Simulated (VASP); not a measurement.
**NaHg3: single point with LDA**

Crystal: NaHg3.

```xyz
4
Lattice="0.0000 3.4971 3.4971 3.4971 0.0000 3.4971 3.4971 3.4971 0.0000" Properties=species:S:1:pos:R:3 pbc="T T T"
Na    0.0000    0.0000    0.0000
Hg    3.4971    3.4971    3.4971
Hg    1.7485    1.7485    1.7485
Hg    5.2456    5.2456    5.2456
```

| Quantity | Value |
| --- | --- |
| Program | VASP 6.6.1 |
| Task | single point |
| Functional | LDA |
| Potentials or basis | VASP PAW LDA potentials, release 64 (Na_pv, Hg) |
| Cutoff | 500 eV |
| k mesh | 6 × 6 × 6 |
| Occupations | gaussian, width 0.05 eV |
| Spin | no spin polarisation |
| Dipole correction | no |
| Further INCAR settings | ALGO = Normal; EDIFF = 1e-06; NBANDS = 30 |

```json
{
  "Pressure": "0.3 GPa",
  "Band gap on the k mesh": "zero (an odd number of electrons rules out a gap without spin polarisation)"
}
```

Levels at points of the mesh, in eV from the Fermi level:
```
           k point  band 19  band 20  band 21  band 22  band 23  band 24
(0.00, 0.00, 0.00)    -6.43    -0.56     1.58     2.55     2.55     2.55
(0.50, 0.00, 0.00)    -5.76    -5.35    -0.06     1.43     1.43     2.67
(0.50, 0.50, 0.00)    -4.99    -4.65    -1.86    -1.21    -1.21     2.21
```

Run time: 14 s on 1 thread of Intel Xeon 8481C, with other jobs on the host, peak memory 0.19 GiB.

Caveat: spin-orbit coupling is left out, which moves the levels of the heavy elements.
